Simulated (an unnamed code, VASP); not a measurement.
**LiBe4: VASP beside the unnamed code**

The input INCAR:

```
  PREC = Accurate
  ENCUT = 750
  EDIFF = 1E-7
  ISMEAR = 0
  SIGMA = 0.2
  LREAL = F
  LASPH = T
  NELM = 120
  ALGO = Normal
  ISIF = 3
  LWAVE = F
  LCHARG = F
  GGA = PE
  IBRION = 2
  NSW = 36
  EDIFFG = -0.08
  GGA_COMPAT = F
  NELMIN = 4
```

Contents of KPOINTS:

```
Automatic mesh
0
Gamma
  5 5 5
```

File POSCAR:

```
LiBe4
1.0
    3.5753648000      0.0000000000      0.0000000000
   -1.7876824000      3.0963567400      0.0000000000
    0.0000000000      0.0000000000      3.5240004900
Li Be
1 4
Direct
    0.3333333300      0.6666666700      0.0000000000
    0.4852953800      0.5147046200      0.5000000000
    0.4852953800      0.9705907500      0.5000000000
    0.0294092500      0.5147046200      0.5000000000
    0.0000000000      0.0000000000      0.5000000000
```

Input for the unnamed code:

```yaml
crystal:
  lattice:
    - [3.5753648, 0.0, 0.0]
    - [-1.7876824, 3.09635674, 0.0]
    - [0.0, 0.0, 3.52400049]
  atoms:
    - { symbol: Li, position: [0.33333333, 0.66666667, 0.0] }
    - { symbol: Be, position: [0.48529538, 0.51470462, 0.5] }
    - { symbol: Be, position: [0.48529538, 0.97059075, 0.5] }
    - { symbol: Be, position: [0.02940925, 0.51470462, 0.5] }
    - { symbol: Be, position: [0.0, 0.0, 0.5] }
basis:
  ecutwfc: 420
kpoints:
  mp_grid: { grid: [5, 5, 5] }
hamiltonian:
  xc: pbe
scf:
  occupations: { method: gaussian, width: 0.2 }
  lower_state_search: "off"
output:
  forces: true
  stress: true
  eigenvalues: true
relax:
  adjacent_minimum: "off"
  f_tol: 0.08
  max_steps: 16
  cell: { stress_tol: 0.8 }
```

Alike in both runs: task relaxation of cell and atoms; functional PBE; k mesh 5 × 5 × 5; occupations gaussian, width 0.2 eV; no spin polarisation.

```csv
,VASP,unnamed code
version,VASP 6.6.1,unnamed code
potentials or method,"VASP PAW PBE potentials, release 64 (Li_sv, Be), cutoff 750 eV","scalar-relativistic, plane waves, PAW"
valence electrons in the cell,11,11
```

The unnamed code gave:

| Property | Result |
| --- | --- |
| gap on the k mesh at the Fermi level, each at its own relaxed structure (eV) | none |
| relaxed volume (Å³/atom) | 14.41 |
| relaxed length of the cell vector where the two differ most in proportion (Å) | 4.690 |

Q: Which values does VASP return?

A: gap on the k mesh at the Fermi level, each at its own relaxed structure (eV): none; relaxed volume (Å³/atom): 14.21; relaxed length of the cell vector where the two differ most in proportion (Å): 4.630.

A gap of «none» marks a metal or a gap that the smearing closes.

The k mesh is coarse, so the values compare programs but aren't converged. Noted on VASP's run: the volume moved by over 15 %.

Run times:

- unnamed code: 14 s of wall time on 1 thread of an Arm Neoverse V1, started by `dft run input.yaml --threads 1 --pin off --max-ram 2560MiB --backend cpu --events-out ev --progress --plain --runs-dir out`.

Each time is that of a single run on a host shared with other jobs, which can slow it. The unnamed code's time covers its whole relaxation, of 11 steps. The unnamed code was a development build.
